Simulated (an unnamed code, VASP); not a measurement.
MgCd2Te3 in VASP and in the unnamed code

```xyz
6
Lattice="-2.3301 2.3301 9.8448 2.3301 -2.3301 9.8448 2.3301 2.3301 -9.8448" Properties=species:S:1:pos:R:3 pbc="T T T"
Mg    0.0000    0.0000    0.0000
Cd    0.0000    0.0000    6.5845
Cd    0.0000    0.0000   13.1050
Te    0.0000    2.3301    8.2542
Te    0.0000    2.3301    1.5905
Te    2.3301    0.0000    4.9224
```

Alike in both runs: functional PBE; k mesh 8 × 8 × 8; no spin polarisation.

The unnamed code relaxed the structure, and its values are those at the end. VASP's run is a single point on that final structure, the one shown.

|  | VASP | unnamed code |
| --- | --- | --- |
| version | VASP 6.6.1 | unnamed code |
| potentials or method | VASP PAW PBE potentials, release 64 (Mg, Cd, Te) | scalar-relativistic, plane waves, PAW |
| plane-wave cutoff (eV) | 520 | 420 |
| occupations | gaussian, width 0.01 eV | fixed |
| valence electrons in the cell | 44 | 98 |

```tsv
	VASP	unnamed code	unnamed code less VASP
gap on the k mesh at the Fermi level (eV)	1.10	1.10	+0.004
least direct gap on the mesh (eV)	1.10	1.10	+0.004
pressure (GPa)	0.1	0.0	-0.07
rms of the force components (eV/Å)	0.005	0.000	-0.0054
```

VASP's potentials hold 44 valence electrons a cell and the unnamed code's 98, so a difference there can come from the potentials and not from the codes.

Neither program's run includes spin-orbit coupling.

Time and hardware:

|  | VASP | unnamed code |
| --- | --- | --- |
| wall time | not given | 69 s |
| run on | 1 core | 3 threads |
| processor | Intel Xeon Platinum 8488C (Sapphire Rapids) | Intel Xeon 6975P-C (Granite Rapids) |
| launch command | `mpirun -np 1 vasp_std > vasp.out` | `dft run input.yaml --threads 3 --pin off --max-ram 7680MiB --backend cpu --events-out ev --progress --plain --runs-dir out` |

Each time is that of a single run on a shared host, so it is rough. The unnamed code's time covers its whole relaxation, of 4 steps. The unnamed code was a development build. These times show the scale of the cost.
